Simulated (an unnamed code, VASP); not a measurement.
# CdS: VASP beside the unnamed code

```
Cd S
1.0
     0.00000    2.78397    2.78397
     2.78397    0.00000    2.78397
     2.78397    2.78397    0.00000
Cd S
1 1
Cartesian
  0.0000 0.0000 0.0000
  2.7840 2.7840 2.7840
```

Alike in both runs: task single point; functional PBEsol; k mesh 12 × 12 × 12; occupations gaussian, width 0.05 eV; no spin polarisation.

```csv
,VASP,unnamed code
version,VASP 6.6.1,unnamed code
potentials or method,"VASP PAW PBE potentials, release 64 (Cd, S)","scalar-relativistic, plane waves, PAW"
plane-wave cutoff (eV),520,420
valence electrons in the cell,18,26
```

|  | VASP | unnamed code | unnamed code less VASP |
| --- | --- | --- | --- |
| gap on the k mesh at the Fermi level (eV) | 0.12 | 0.13 | +0.008 |
| least direct gap on the mesh (eV) | 1.21 | 1.23 | +0.020 |
| pressure (GPa) | -5.9 | -6.3 | -0.36 |

VASP's potentials were made for PBE, not for PBEsol. VASP's potentials hold 18 valence electrons a cell and the unnamed code's 26, so a difference there can come from the potentials and not from the codes.

Time and hardware:

- unnamed code: 2.3 s of wall time on 1 thread (processor not recorded), started by `dft run input.yaml --threads 1 --pin off --max-ram 1331MiB --backend cpu --events-out ev --progress --plain --runs-dir out`.

Each time is that of a single run on a shared host, so it is rough. A run may also have computed things that aren't shown. The unnamed code was a development build. These times show the scale of the cost.
